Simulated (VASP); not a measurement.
## Hf4Si4HO16 (a cell with a defect): single point with PBE

System: Hf4Si4HO16 (a cell with a defect).

```
Hf Si O H
1.0
     6.64653    0.00000    0.00000
     0.00000    6.64653    0.00000
     0.00000    0.00000    6.01473
Hf Si O H
4 4 16 1
Cartesian
  0.0277 -0.0958 0.0157
  3.3648 3.2088 3.0367
  -0.1978 3.1967 1.4748
  3.3083 -0.0613 4.5051
  0.0574 3.3233 4.5339
  3.3287 -0.0766 1.5158
  0.0239 -0.0829 2.9999
  3.3725 3.3749 -0.0493
  0.0292 5.3101 1.9656
  3.3951 2.0570 4.9796
  1.1863 3.1450 3.3835
  4.6057 0.0352 0.5005
  2.1154 -0.0463 0.4331
  5.3487 3.5538 3.6825
  0.1626 1.1273 1.9231
  3.0407 4.5521 4.8784
  2.2927 3.1706 1.1430
  5.3887 -0.0369 4.0162
  0.3606 4.5536 5.5492
  3.1399 1.0773 2.6541
  0.0043 2.0428 5.5717
  3.3788 5.2844 2.4975
  1.2308 -0.0484 4.0853
  4.7894 3.8618 0.5306
  4.8110 2.2802 1.9645
```

```
Program             : VASP 6.6.1
Task                : single point
Functional          : PBE
Potentials or basis : VASP PAW PBE potentials, release 64 (Hf_pv, Si, O, H)
Cutoff              : 520 eV
k mesh              : 1 × 1 × 1
Occupations         : fermi-dirac, width 0.01 eV
Spin                : no spin polarisation
```

- Largest force: 0.243 eV/Å

Forces in eV/Å, atoms in the order of the input:
```
Hf   0.052 -0.027  0.029
Hf  -0.060  0.020  0.031
Hf  -0.105  0.016 -0.022
Hf  -0.066  0.012 -0.015
Si   0.048 -0.055  0.042
Si  -0.005  0.000  0.011
Si   0.004  0.004  0.020
Si   0.014 -0.032 -0.052
O    0.000 -0.112 -0.114
O    0.031 -0.090 -0.094
O    0.152 -0.006 -0.076
O    0.136  0.000 -0.093
O   -0.129  0.013 -0.105
O   -0.129 -0.099 -0.180
O   -0.067  0.130 -0.088
O    0.037  0.152 -0.118
O   -0.011  0.014  0.160
O   -0.139 -0.030  0.121
O   -0.029  0.174  0.065
O    0.032  0.093  0.171
O   -0.023 -0.095  0.120
O    0.001 -0.152  0.115
O    0.137  0.008  0.135
O    0.208  0.034  0.069
H   -0.090  0.029 -0.133
```

Levels at points of the mesh, in eV from the Fermi level:
| k point | band 74 | band 75 | band 76 | band 77 | band 78 | band 79 | band 80 | band 81 |
| --- | --- | --- | --- | --- | --- | --- | --- | --- |
| (0.00, 0.00, 0.00) | -1.85 | -1.60 | -1.42 | -0.25 | 3.85 | 3.94 | 4.00 | 4.30 |

Wall time 50 s on 1 thread of Intel Xeon 8481C (shared host), peak memory 0.33 GiB.

Caveat: the k points lie up to 1.04 Å⁻¹ apart, too coarse for converged energies, forces and pressures; the cell carries a net charge on a neutralising background, which shifts energy and pressure; the cell is charged against a uniform background, so pressure and absolute levels hang on convention; spin-orbit coupling is left out, which moves the levels of the heavy elements.
